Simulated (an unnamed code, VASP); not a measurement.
**Two plane-wave programs on Mo**

INCAR

```
SYSTEM = Mo
PREC     = Accurate       ! precision mode
ENCUT    = 520            ! plane-wave cutoff, eV
EDIFF    = 1E-6           ! SCF threshold, eV
ISMEAR   = 0              ! smearing method
SIGMA    = 0.15           ! smearing width, eV
LREAL    = .FALSE.        ! projectors in reciprocal space
LASPH    = .TRUE.         ! aspherical terms in the spheres
NELM     = 100            ! most SCF steps
ALGO     = Fast           ! electronic algorithm
ISIF     = 2              ! what is computed and relaxed
LWAVE    = .FALSE.        ! write WAVECAR
LCHARG   = .TRUE.         ! write CHGCAR
LELF     = .TRUE.         ! ELF
LVHAR    = .TRUE.       
NBANDS   = 13             ! bands
```

The input KPOINTS:

```
regular mesh
0
G
  20 20 20
  0 0 0
```

POSCAR

```
Mo
1.0
   -1.2653155019      1.7320206726      1.6697155323
    1.2653155019     -1.7320206726      1.6697155323
    1.2653155019      1.7320206726     -1.6697155323
Mo
1
Direct
    0.0000000000      0.0000000000      0.0000000000
```

Input for the unnamed code:

```yaml
crystal:
  lattice:
    - [-1.2653155019, 1.7320206726, 1.6697155323]
    - [1.2653155019, -1.7320206726, 1.6697155323]
    - [1.2653155019, 1.7320206726, -1.6697155323]
  atoms:
    - { symbol: Mo, position: [0.0, 0.0, 0.0] }
basis:
  ecutwfc: 420
kpoints:
  mp_grid: { grid: [20, 20, 20] }
hamiltonian:
  xc: lda
  pseudopotentials: { kind: paw, paw: { folder: soft_1 } }
scf:
  occupations: { method: gaussian, width: 0.15 }
output:
  forces: true
  stress: true
  eigenvalues: true
```

Change from the starting cell: strain +e along x and -e along y -0.1500, strain +e along z and -e/2 along x and y +0.0733.

Alike in both runs: task single point; functional LDA; k mesh 20 × 20 × 20; occupations gaussian, width 0.15 eV; no spin polarisation.

```csv
,VASP,unnamed code
version,VASP 6.6.1,unnamed code
potentials or method,"VASP PAW LDA potentials, release 64 (Mo_sv), cutoff 520 eV","scalar-relativistic, plane waves, PAW"
valence electrons in the cell,14,14
```

|  | VASP | unnamed code | unnamed code less VASP |
| --- | --- | --- | --- |
| gap on the k mesh at the Fermi level (eV) | none | none | - |
| pressure (GPa) | 20.5 | 19.2 | -1.36 |
| traceless stress, the component that is largest in VASP (GPa) | 22.87 | 22.55 | -0.318 |

LDA's correlation is that of Perdew and Zunger in VASP and of Perdew and Wang (1992) in the unnamed code. A gap of «none» marks a metal or a gap that the smearing closes.

Cost of the runs:

- unnamed code: 23 s of wall time on 1 thread of an Arm Neoverse N1, started by `dft run input.yaml --threads 1 --pin off --max-ram 2048MiB --backend cpu --events-out ev --progress --plain --runs-dir out`.

Each run was timed once on a shared host, so it is rough. A run may also have computed things that aren't shown. The unnamed code was a development build. These times show the scale of the cost.
